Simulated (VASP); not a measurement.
Wanted: the native input for a VASP 6.6.1 run.

```yaml
Task: single point
Functional: PBE
Dispersion: D3(BJ)
Potentials_or_basis: VASP PAW PBE potentials, release 64 (Ga_d, P)
Cutoff: 400 eV
k_mesh: 9 × 9 × 1
Occupations: gaussian, width 0.05 eV
Spin: no spin polarisation
Dipole_correction: yes
Further_INCAR_settings: ALGO = Normal; EDIFF = 1e-06; NBANDS = 26; NELMDL = -8
```

The structure of GaP lies in POSCAR:

```
GaP
1.0
    3.8810979877      0.0000000000      0.0000000000
   -1.9405489939      3.3611294519      0.0000000000
    0.0000000000      0.0000000000     18.2908083458
Ga P
2 2
Direct
    0.3333333333      0.6666666667      0.2676428554
    1.3333333333     -0.3333333333      0.5013889038
    0.6666666667      0.3333333333      0.2460252119
    1.0000000000      0.0000000000      0.4797712604
```

One way to write it, as run:

INCAR

```
ALGO = Normal
DIPOL = 0.5 0.5 0.374
EDIFF = 1E-6
ENCUT = 400
GGA = PE
GGA_COMPAT = False
IDIPOL = 3
ISIF = 2
ISMEAR = 0
IVDW = 12
LASPH = True
LCHARG = False
LDIPOL = True
LREAL = False
LWAVE = False
NBANDS = 26
NELM = 120
NELMDL = -8
PREC = Accurate
SIGMA = 0.05
```

KPOINTS

```
k-points
0
Gamma
  9 9 1
```

Potentials or basis: VASP PAW PBE potentials, release 64 (Ga_d, P).

Run with:

```bash
$ cat potpaw_PBE.64/Ga_d/POTCAR potpaw_PBE.64/P/POTCAR > POTCAR
$ mpirun -np 1 vasp_std > vasp.out
```

Results of the run:

| Item | Value |
| --- | --- |
| Largest force | 0.089 eV/Å |
| Band gap on the k mesh | 1.04 eV, indirect (least direct gap 1.23 eV) |
| Dispersion energy per atom | -0.171 eV |

It took 120 s on 1 thread of Intel(R) Xeon(R) 6975P-C (Granite Rapids), with other jobs on the host, peak memory 0.3 GiB.
